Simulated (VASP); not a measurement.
Crystal: NdH3.

```xyz
4
Lattice="3.9354 0.0000 0.0000 0.0000 3.9354 0.0000 0.0000 0.0000 3.9354" Properties=species:S:1:pos:R:3 pbc="T T T"
Nd    0.0000    0.0000    0.0000
H     1.9677    0.0000    0.0000
H     0.0000    1.9677    0.0000
H     0.0000    0.0000    1.9677
```

The cell was generated, and may not be a known phase.

| Item | Value |
| --- | --- |
| Program | VASP 6.6.1 |
| Task | relaxation of cell and atoms |
| Functional | PBE |
| Potentials or basis | VASP PAW PBE potentials, release 64 (Nd, H) |
| Cutoff | 600 eV |
| k mesh | 4 × 4 × 4 |
| Occupations | gaussian, width 0.1 eV |
| Spin | no spin polarisation |

At the start: pressure 15.1 GPa; volume 15.24 Å³/atom.

Q: How do energy, volume and symmetry change on relaxing?

A: Over 5 steps the energy falls by 273.0 meV/atom and the volume is 21.74 Å³/atom (+42.7 %); space group Pm-3m (No. 221, to 0.1 Å) before and after.

The path:
```tsv
step	energy change (eV)	largest force (eV/Å)	pressure (GPa)	volume (Å³)
1	0.0000	0.0000	15.09	60.95
2	-0.8734	0.0000	6.05	74.50
3	-0.9858	0.0000	-2.86	98.23
4	-1.0904	0.0000	-0.51	88.59
5	-1.0919	0.0000	0.14	86.98
```

Final structure:
```xyz
4
Lattice="4.4307 0.0000 0.0000 0.0000 4.4307 0.0000 0.0000 0.0000 4.4307" Properties=species:S:1:pos:R:3 pbc="T T T"
Nd    0.0000    0.0000    0.0000
H     2.2153    0.0000    0.0000
H     0.0000    2.2153    0.0000
H     0.0000    0.0000    2.2153
```

Caveat: the k points lie up to 0.35 Å⁻¹ apart in the final cell, too coarse for converged energies and pressures of a metal; the volume moved by over 15 % at a fixed basis, so the end points are rough; the highest band is partly filled, so the run has too few bands; an odd number of electrons without spin polarisation forces a metal; a magnetic or distorted state may lie lower; semilocal functionals describe open f shells poorly, which spoils levels, moments and volumes.

Timing: the PBE cell relaxation behind this (4 atoms in its input) took 9.6 min (wall time) on one MPI rank of Intel Xeon 8259CL. Launch command: `mpirun -np 1 vasp_std > vasp.out`. The host was shared with other jobs.
